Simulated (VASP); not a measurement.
# LaP (Fm-3m) in VASP: further runs

LaP is run at these levels: LDA; tasks: single point.

Program: VASP 6.6.1. These are calculated values, not measurements. Logs are shortened: lines on timing, memory, paths and dates and some standing lists are left out, and cuts for length are marked.

## (1) The cell of the first run

Symmetry: Fm-3m, No. 225, cubic system. Conventional cell: a = 5.834 Å, b = 5.834 Å, c = 5.834 Å, α = 90.00°, β = 90.00°, γ = 90.00°. La (site symmetry m-3m) has 6 P at 2.92 Å within 3.8 Å. Within 3.8 Å of P (site symmetry m-3m) lie 6 La at 2.92 Å.

## (2) Single point, LDA

Contents of INCAR:

```
ALGO = Normal
EDIFF = 1E-6
ENCUT = 500
GGA = CA
GGA_COMPAT = F
ISIF = 2
ISMEAR = 0
LASPH = T
LCHARG = T
LELF = T
LMAXMIX = 6
LREAL = F
LVHAR = T
LWAVE = F
NBANDS = 15
NELM = 200
PREC = Accurate
SIGMA = 0.1
```

Contents of KPOINTS:

```
k-points
0
Gamma
  14 14 14
```

Contents of POSCAR:

```
LaP
1.0
    0.0000000000      2.9170499240      2.9170499240
    2.9170499240      0.0000000000      2.9170499240
    2.9170499240      2.9170499240      0.0000000000
La P
1 1
Direct
    0.0000000000      0.0000000000      0.0000000000
    0.5000000000      0.5000000000      0.5000000000
```

Potentials or basis: VASP PAW LDA potentials, release 64 (La, P).

Launch:

```sh
cat potpaw_LDA.64/La/POTCAR potpaw_LDA.64/P/POTCAR > POTCAR
mpirun -np 1 vasp_std > vasp.out
```

OUTCAR:

```text
EDIFF = 1E-6
   ENCUT = 500
   GGA = CA
   ISIF = 2
   ISMEAR = 0
   LASPH = T
   LREAL = F
   NELM = 200
   PREC = Accurate

 ion  position               nearest neighbor table
   1  0.000  0.000  0.000-   2 2.92   2 2.92   2 2.92   2 2.92   2 2.92   2 2.92
   2  0.500  0.500  0.500-   1 2.92   1 2.92   1 2.92   1 2.92   1 2.92   1 2.92

  LATTYP: Found a face centered cubic cell.
 ALAT       =     5.8340998480

  Lattice vectors:

 A1 = (   0.0000000000,   2.9170499240,   2.9170499240)
 A2 = (   2.9170499240,   0.0000000000,   2.9170499240)
 A3 = (   2.9170499240,   2.9170499240,   0.0000000000)

Analysis of symmetry for initial positions (statically):
=====================================================================
 Subroutine PRICEL returns:
 Original cell was already a primitive cell.

 Routine SETGRP: Setting up the symmetry group for a
 face centered cubic supercell.

 Subroutine GETGRP returns: Found 48 space group operations
 (whereof 48 operations were pure point group operations)
 out of a pool of 48 trial point group operations.

The static configuration has the point symmetry O_h .

Analysis of symmetry for dynamics (positions and initial velocities):
=====================================================================
 Subroutine PRICEL returns:
 Original cell was already a primitive cell.

 Routine SETGRP: Setting up the symmetry group for a
 face centered cubic supercell.

 Subroutine GETGRP returns: Found 48 space group operations
 (whereof 48 operations were pure point group operations)
 out of a pool of 48 trial point group operations.

The dynamic configuration has the point symmetry O_h .

 Subroutine INISYM returns: Found 48 space group operations
 (whereof 48 operations are pure point group operations),
 and found     1 'primitive' translations

----------------------------------------------------------------------------------------

                                     Primitive cell

  volume of cell :      49.6434

  direct lattice vectors                    reciprocal lattice vectors
     0.000000000  2.917049924  2.917049924    -0.171406048  0.171406048  0.171406048
     2.917049924  0.000000000  2.917049924     0.171406048 -0.171406048  0.171406048
     2.917049924  2.917049924  0.000000000     0.171406048  0.171406048 -0.171406048

  length of vectors
     4.125331565  4.125331565  4.125331565     0.296883984  0.296883984  0.296883984

  position of ions in fractional coordinates (direct lattice)
     0.000000000  0.000000000  0.000000000
[... 83 lines left out ...]
   NFREE  =      0    steps in history (QN), initial steepest desc. (CG)
   ISIF   =      2    stress and relaxation
   ISYM   =      2    0-nonsym 1-usesym 2-fastsym
   POTIM  = 0.5000    time-step for ionic-motion
   TEBEG  =    0.0;   TEEND  =   0.0 temperature during run
   PSTRESS=    0.0 pullay stress
   NELECT =      16.0000    total number of electrons
   NUPDOWN=      -1.0000    fix difference up-down
   EMIN   =  10.00;   EMAX   =-10.00  energy-range for DOS
   EFERMI =   0.00;   METHOD = LEGACY
   ISMEAR =     0;   SIGMA  =   0.10  broadening in eV -4-tet -1-fermi 0-gaus
   EFERMI_NEDOS =   21; number of points for ismear=-14 and -15
   IALGO  =     38    algorithm
   IMIX   =      4    mixing-type and parameters
     AMIX     =   0.40;   BMIX     =  1.00
     AMIX_MAG =   1.60;   BMIX_MAG =  1.00
  volume/ion in A,a.u.               =      24.82       167.51
  Fermi-wavevector in a.u.,A,eV,Ry     =   1.122434  2.121093 17.141422  1.259859
  Thomas-Fermi vector in A             =   2.259094
   LORBIT       =      0    0 simple, 1 ext, 2 COOP (PROOUT), +10 PAW based schemes
   GGA     = CA    functional components
   LHFCALC =     F    Hartree Fock is set to
   AEXX    =    0.0000 exact exchange contribution
   IVDW    =     0    specifies the selected vdW correction
   LEPSILON=     F    determine dielectric tensor
   LRPA    =     F    only Hartree local field effects (RPA)
 non-spin polarized calculation
 Gauss-broadening in eV      SIGMA  =   0.10
  energy-cutoff  :      500.00
  volume of cell :       49.64
 maximum number of plane-waves:      1283
   NGX = 15   NGY = 15   NGZ = 15

 number of electron      16.0000000 magnetization

 Free energy of the ion-electron system (eV)
  ---------------------------------------------------
  ext. energy  EPLUGINS =         0.00000000
  ---------------------------------------------------
  free energy    TOTEN  =       -14.66964505 eV

  energy without entropy =      -14.66869535  energy(sigma->0) =      -14.66917020

 E-fermi :   7.2449     XC(G=0): -10.3435

 val. band max:        7.2336127432   @ k =   0.0714   0.0714   0.0000
 cond. band min:       7.3274498817   @ k =   0.0000   0.0000   0.0000
 fundamental gap:      0.0938371384
 Fermi energy:         7.2448664151

 k-point     1 :       0.0000    0.0000    0.0000
  band No.  band energies     occupation
      1     -24.0699      2.00000
      2      -7.6131      2.00000
      3      -7.6131      2.00000
      4      -7.6131      2.00000
      5      -2.0994      2.00000
      6       7.3274      0.24284
      7       7.3274      0.24284
      8       7.3275      0.24284
      9       8.9193      0.00000
     10       8.9193      0.00000
     11       8.9193      0.00000
     12       9.9368      0.00000
     13       9.9368      0.00000
     14      10.0057      0.00000
[... 401 lines left out ...]
      2      -8.1427      2.00000
      3      -7.7165      2.00000
      4      -7.7004      2.00000
      5      -1.2103      2.00000
      6       5.0863      2.00000
      7       6.3631      2.00000
      8       6.5611      2.00000
      9       8.3668      0.00000
     10       9.9807      0.00000
     11      10.0645      0.00000
     12      10.3396      0.00000
     13      10.4558      0.00000
     14      10.5266      0.00000
     15      10.7524      0.00000

 [... further k-points ...]
[... 5 lines left out ...]
  --------------------------------------------------------------------------------------
  -------------------------------------------------------------------------------------
  Total        1.4865999      1.4865999      1.4865999      0.0000000     -0.0000000      0.0000000
  in kB       47.9781059     47.9781059     47.9781059      0.0000000     -0.0000000      0.0000000
  external PRESSURE =      47.9781059 kB  Pullay stress =       0.0000000 kB

 VOLUME and BASIS-vectors are now :
 -----------------------------------------------------------------------------
  energy-cutoff  :      500.00
  volume of cell :       49.64
      direct lattice vectors                 reciprocal lattice vectors
     0.000000000  2.917049924  2.917049924    -0.171406048  0.171406048  0.171406048
     2.917049924  0.000000000  2.917049924     0.171406048 -0.171406048  0.171406048
     2.917049924  2.917049924  0.000000000     0.171406048  0.171406048 -0.171406048

 POSITION                                       TOTAL-FORCE (eV/Angst)
 -----------------------------------------------------------------------------------
      0.00000      0.00000      0.00000        -0.000000     -0.000000     -0.000000
      2.91705      2.91705      2.91705         0.000000      0.000000      0.000000
 -----------------------------------------------------------------------------------
    total drift:                               -0.000000      0.000000      0.000000

  FREE ENERGIE OF THE ION-ELECTRON SYSTEM (eV)
  ---------------------------------------------------
  free  energy   TOTEN  =       -14.6696450513 eV

  energy  without entropy=      -14.6686953486  energy(sigma->0) =      -14.66917020
```

Run time: 2 min. Hardware: 1 thread of Intel Xeon 8481C, shared host; peak memory 0.22 GiB.

Results:

| Property | Result |
| --- | --- |
| Free energy | -14.6696 eV |
| Pressure | 4.8 GPa |
| Band gap on the k mesh | zero (bands 8 and 9 overlap by 0.22 eV) |

Levels at points of the mesh, in eV from the Fermi level:
```tsv
k point	band 5	band 6	band 7	band 8	band 9	band 10	band 11	band 12
(0.00, 0.00, 0.00)	-9.34	0.08	0.08	0.08	1.67	1.67	1.67	2.69
(0.50, 0.00, 0.00)	-7.43	-3.32	-1.89	-1.89	2.58	2.94	2.94	3.30
(0.50, 0.50, 0.00)	-9.01	-0.66	-0.42	-0.02	-0.02	3.13	3.17	3.26
```

Caveat: the cell stands under pressure; semilocal functionals underestimate gaps, and a narrow one can read as zero; spin-orbit coupling is left out, which moves the levels of the heavy elements.

## (3) Single point, LDA

This run uses another cell than the first one, of 21.98 Å³/atom.

Contents of INCAR:

```
SYSTEM = LaP
PREC     = Accurate       ! precision mode
ENCUT    = 500            ! plane-wave cutoff, eV
EDIFF    = 1E-6           ! SCF threshold, eV
ISMEAR   = 0              ! smearing method
SIGMA    = 0.1            ! smearing width, eV
LREAL    = .False.        ! projectors in reciprocal space
LASPH    = .True.         ! aspherical terms in the spheres
NELM     = 200            ! most SCF steps
ALGO     = Normal         ! electronic algorithm
ISIF     = 2              ! what is computed and relaxed
LWAVE    = .False.        ! write WAVECAR
LCHARG   = .True.         ! write CHGCAR
LELF     = .True.         ! ELF
LVHAR    = .True.       
NBANDS   = 15             ! bands
GGA_COMPAT= .False.      
LMAXMIX  = 6              ! l up to which the mixer works
```

Contents of KPOINTS:

```
regular mesh
0
Gamma
  12 12 12
  0 0 0
```

Contents of POSCAR:

```
LaP
1.0
    0.0000000000      2.8009826686      2.8009826686
    2.8009826686      0.0000000000      2.8009826686
    2.8009826686      2.8009826686      0.0000000000
La P
1 1
Direct
    0.0000000000      0.0000000000      0.0000000000
    0.5000000000      0.5000000000      0.5000000000
```

Potentials or basis: VASP PAW LDA potentials, release 64 (La, P).

Launch:

```sh
cat potpaw_LDA.64/La/POTCAR potpaw_LDA.64/P/POTCAR > POTCAR
mpirun -np 1 vasp_std > vasp.out
```

Run time: 32 s. Hardware: 1 thread of Intel Xeon 8481C, shared host; peak memory 0.2 GiB.

Results (log left out):

| Property | Result |
| --- | --- |
| Free energy | -14.2531 eV |
| Pressure | 19.9 GPa |
| Band gap on the k mesh | zero (bands 8 and 9 overlap by 0.24 eV) |

Levels at points of the mesh, in eV from the Fermi level:
| k point | band 4 | band 5 | band 6 | band 7 | band 8 | band 9 | band 10 | band 11 | band 12 | band 13 |
| --- | --- | --- | --- | --- | --- | --- | --- | --- | --- | --- |
| (0.00, 0.00, 0.00) | -14.49 | -9.63 | 0.03 | 0.03 | 0.03 | 1.53 | 1.53 | 1.53 | 2.71 | 2.71 |
| (0.50, 0.00, 0.00) | -14.60 | -7.11 | -3.69 | -2.26 | -2.26 | 2.78 | 3.26 | 3.26 | 3.76 | 3.76 |
| (0.50, 0.50, 0.00) | -14.93 | -9.42 | -0.86 | -0.28 | 0.11 | 0.11 | 3.53 | 3.58 | 3.72 | 3.72 |

Caveat: the cell stands under pressure; semilocal functionals underestimate gaps, and a narrow one can read as zero; spin-orbit coupling is left out, which moves the levels of the heavy elements.

## (4) Single point, LDA

This run uses another cell than the first one, of 23.28 Å³/atom.

Contents of INCAR:

```
PREC = Accurate
ENCUT = 500
EDIFF = 1E-6
ISMEAR = 0
SIGMA = 0.1
LREAL = False
LASPH = True
NELM = 200
ALGO = Normal
ISIF = 2
LWAVE = False
LCHARG = True
GGA = CA
LELF = True
LVHAR = True
NBANDS = 15
GGA_COMPAT = False
LMAXMIX = 6
```

Contents of KPOINTS:

```
regular mesh
0
Gamma
  14 14 14
```

Contents of POSCAR:

```
LaP
1.0
    0.0000000000      2.8554867412      2.8554867412
    2.8554867412      0.0000000000      2.8554867412
    2.8554867412      2.8554867412      0.0000000000
La P
1 1
Direct
    0.0000000000      0.0000000000      0.0000000000
    0.5000000000      0.5000000000      0.5000000000
```

Launch:

```sh
cat potpaw_LDA.64/La/POTCAR potpaw_LDA.64/P/POTCAR > POTCAR
mpirun -np 1 vasp_std > vasp.out
```

Run time: 2.5 min. Hardware: 1 thread of Intel Xeon 8481C, shared host; peak memory 0.22 GiB.

The run converged. Its results:

```
Free energy            : -14.5116 eV
Pressure               : 12.0 GPa
Band gap on the k mesh : zero (bands 8 and 9 overlap by 0.17 eV)
```

Levels at points of the mesh, in eV from the Fermi level:
```tsv
k point	band 4	band 5	band 6	band 7	band 8	band 9	band 10	band 11	band 12	band 13
(0.00, 0.00, 0.00)	-14.65	-9.49	0.06	0.06	0.06	1.61	1.61	1.61	2.72	2.72
(0.50, 0.00, 0.00)	-14.74	-7.27	-3.51	-2.07	-2.07	2.70	3.12	3.12	3.55	3.55
(0.50, 0.50, 0.00)	-15.02	-9.21	-0.63	-0.48	0.05	0.05	3.35	3.40	3.51	3.51
```

Caveat: the cell stands under pressure; semilocal functionals underestimate gaps, and a narrow one can read as zero; spin-orbit coupling is left out, which moves the levels of the heavy elements.

## (5) Overview

```tsv
cell	k mesh	gap on the mesh (eV)	pressure (GPa)
a = 4.125 Å, angles 60.0°, 2 atoms	14 × 14 × 14	none	4.8
a = 3.961 Å, angles 60.0°, 2 atoms	12 × 12 × 12	none	19.9
a = 4.038 Å, angles 60.0°, 2 atoms	14 × 14 × 14	none	12.0
```

Alike in all rows: task single point; level LDA; potentials or basis VASP PAW LDA potentials, release 64 (La, P); no spin polarisation; cutoff (eV) 500; smearing gaussian 0.1 eV.

Caveats: the cell stands under pressure; semilocal functionals underestimate gaps, and a narrow one can read as zero; spin-orbit coupling is left out, which moves the levels of the heavy elements.

Absolute energies hang on the potentials; compare differences alone.

The gap in the log of VASP goes by the Fermi energy; the results here count the filled bands.